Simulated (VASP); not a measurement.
VN2:

```
CELL_PARAMETERS angstrom
-2.15075 2.15075 2.49135
2.15075 -2.15075 2.49135
2.15075 2.15075 -2.49135
ATOMIC_POSITIONS crystal
V 0.25000 0.25000 0.00000
V 0.75000 0.75000 0.00000
N 0.11510 0.61510 0.73020
N 0.61510 0.88490 0.50000
N 0.88490 0.38490 0.26980
N 0.38490 0.11510 0.50000
```

Program: VASP 6.6.1. Alike in all runs: task single point; level PBEsol; potentials or basis VASP PAW PBE potentials, release 64 (V_sv, N); no spin polarisation; cell as given; cutoff (eV) 520. Hardware: 1 thread of AMD EPYC 9R45 96-Core Processor (Zen 5), on a shared host.

Problem. Order these runs on this cell by their wall time, lowest first.
A. k mesh 2 × 2 × 2; smearing gaussian 0.1 eV
B. k mesh 6 × 6 × 6, shifted; smearing gaussian 0.1 eV
C. k mesh 16 × 16 × 16; smearing gaussian 0.1 eV
D. k mesh 8 × 8 × 8; smearing gaussian 0.1 eV
E. k mesh 12 × 12 × 12; smearing gaussian 0.2 eV

Solution. A (7.1 s), B (28 s), D (59 s), E (160 s), C (340 s).

Caveats: some runs use coarse meshes; the run has no spin polarisation.
